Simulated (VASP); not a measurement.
Input of a VASP 6.6.1 run:

File INCAR:

```
ALGO     = Normal         # electronic algorithm
EDIFF    = 1E-6           # SCF threshold, eV
ENCUT    = 600            # plane-wave cutoff, eV
GGA      = PE             # functional
GGA_COMPAT= F            
ISIF     = 2              # what is computed and relaxed
ISMEAR   = 0              # smearing method
LASPH    = T              # aspherical terms in the spheres
LCHARG   = F              # write CHGCAR
LREAL    = F              # projectors in reciprocal space
LWAVE    = F              # write WAVECAR
NBANDS   = 73             # bands
NELM     = 120            # most SCF steps
PREC     = Accurate       # precision mode
SIGMA    = 0.02           # smearing width, eV
```

KPOINTS

```
k-points
0
Gamma
  8 8 4
```

The input POSCAR:

```
BaSr2Ti3O9
1.0
    3.9647718710      0.0000000000      0.0000000000
    0.0000000000      3.9647718710      0.0000000000
    0.0000000000      0.0000000000     11.8916255707
Ba Ti O Sr
1 3 9 2
Direct
    0.5000000000      0.5000000000      0.1666666667
    0.0000000000      0.0000000000     -0.0042831923
    0.0000000000      0.0000000000      0.3376165256
    0.0000000000      0.0000000000      0.6666666667
    0.5000000000      0.0000000000     -0.0062737506
    0.0000000000      0.5000000000     -0.0062737506
    0.0000000000      0.0000000000      0.1666666667
    0.5000000000      0.0000000000      0.3396070839
    0.0000000000      0.5000000000      0.3396070839
    0.0000000000      0.0000000000      0.5018696751
    0.5000000000      0.0000000000      0.6666666667
    0.0000000000      0.5000000000      0.6666666667
    0.0000000000      0.0000000000      0.8314636582
    0.5000000000      0.5000000000      0.5020454965
    0.5000000000      0.5000000000      0.8312878369
```

Potentials or basis: VASP PAW PBE potentials, release 64 (Ba_sv, Ti_sv, O, Sr_sv).

Command:

```sh
$ cat potpaw_PBE.64/Ba_sv/POTCAR potpaw_PBE.64/Ti_sv/POTCAR potpaw_PBE.64/O/POTCAR potpaw_PBE.64/Sr_sv/POTCAR > POTCAR
$ mpirun -np 1 vasp_std > vasp.out
```

Task: Estimate the largest force.

Result: 0.040 eV/Å.

Task: Predict the pressure.

Result: 0.8 GPa.

Task: What does it give for the band gap on the k mesh?

Result: 1.78 eV (least direct gap 2.07 eV).

Forces on the atoms (eV/Å):
```
Ba   0.000  0.000  0.000
Ti   0.000  0.000 -0.011
Ti   0.000  0.000  0.011
Ti   0.000  0.000  0.000
O    0.000  0.000 -0.040
O    0.000  0.000 -0.040
O    0.000  0.000  0.000
O    0.000  0.000  0.040
O    0.000  0.000  0.040
O    0.000  0.000 -0.002
O    0.000  0.000  0.000
O    0.000  0.000  0.000
O    0.000  0.000  0.002
Sr   0.000  0.000  0.003
Sr   0.000  0.000 -0.003
```

Caveat: spin-orbit coupling is left out, which moves the levels of the heavy elements. PBE gaps usually lie below the measured ones, often by a third to a half.

Cost: the PBE single point behind this (15 atoms in its input) took 19 min on one MPI rank of virtual AMD Turin. The host was shared with other jobs.
